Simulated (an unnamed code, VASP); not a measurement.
Two plane-wave programs on KZrN

The input INCAR:

```
PREC     = Accurate       # precision mode
ENCUT    = 600            # plane-wave cutoff, eV
EDIFF    = 1E-6           # SCF threshold, eV
ISMEAR   = 0              # smearing method
SIGMA    = 0.1            # smearing width, eV
LREAL    = False          # projectors in reciprocal space
LASPH    = True           # aspherical terms in the spheres
NELM     = 80             # most SCF steps
ALGO     = Normal         # electronic algorithm
ISIF     = 3              # what is computed and relaxed
LWAVE    = False          # write WAVECAR
LCHARG   = False          # write CHGCAR
GGA      = PE             # functional
IBRION   = 2              # ionic algorithm
NSW      = 90             # ionic steps
EDIFFG   = -0.04          # ionic threshold
```

File KPOINTS:

```
regular mesh
0
Gamma
  4 4 4
```

The input POSCAR:

```
KZrN
1.0
    3.8559990400      0.0000000000      0.0000000000
    0.0000000000      3.8559990400      0.0000000000
    0.0000000000      0.0000000000      3.9274979300
K Zr N
1 1 1
Direct
    0.0000000000      0.0000000000      0.0000000000
    0.5000000000      0.5000000000      0.5000000000
    0.5000000000      0.5000000000      0.0000000000
```

Input for the unnamed code:

```yaml
crystal:
  lattice:
    - [3.85599904, 0.0, 0.0]
    - [0.0, 3.85599904, 0.0]
    - [0.0, 0.0, 3.92749793]
  atoms:
    - { symbol: K, position: [0.0, 0.0, 0.0] }
    - { symbol: Zr, position: [0.5, 0.5, 0.5] }
    - { symbol: "N", position: [0.5, 0.5, 0.0] }
basis:
  ecutwfc: 420
kpoints:
  mp_grid: { grid: [4, 4, 4] }
hamiltonian:
  xc: pbe
scf:
  occupations: { method: gaussian, width: 0.1 }
  lower_state_search: "off"
output:
  forces: true
  stress: true
  eigenvalues: true
relax:
  adjacent_minimum: "off"
  f_tol: 0.04
  max_steps: 70
  cell: { stress_tol: 0.4 }
```

Change from the starting cell: species swapped into the DyCoC type (P4/mmm, No. 123).

Alike in both runs: task relaxation of cell and atoms; functional PBE; k mesh 4 × 4 × 4; occupations gaussian, width 0.1 eV; no spin polarisation.

```csv
,VASP,unnamed code
version,VASP 6.6.1,unnamed code
potentials or method,"VASP PAW PBE potentials, release 64 (K_sv, Zr_sv, N), cutoff 600 eV","scalar-relativistic, plane waves, PAW"
valence electrons in the cell,26,26
```

|  | VASP | unnamed code | unnamed code less VASP |
| --- | --- | --- | --- |
| gap on the k mesh at the Fermi level, each at its own relaxed structure (eV) | none | none | - |
| relaxed volume (Å³/atom) | 24.83 | 24.65 | -0.180 |
| relaxed cell length with the largest relative difference (Å) | 4.224 | 4.210 | -0.0147 |

A gap of «none» marks a metal or a gap that the smearing closes.

The k mesh is coarse, so the values compare programs but aren't converged. Noted on VASP's run: the volume moved by over 15 %.

Cost of the runs:

- unnamed code: 9.6 s of wall time on 1 thread of an Arm Neoverse V2, started by `dft run input.yaml --threads 1 --pin off --max-ram 2560MiB --backend cpu --events-out ev --progress --plain --runs-dir out`.

Each run was timed once on a host shared with other jobs, which can slow it. The unnamed code's time covers its whole relaxation, of 7 steps. The unnamed code was a development build.
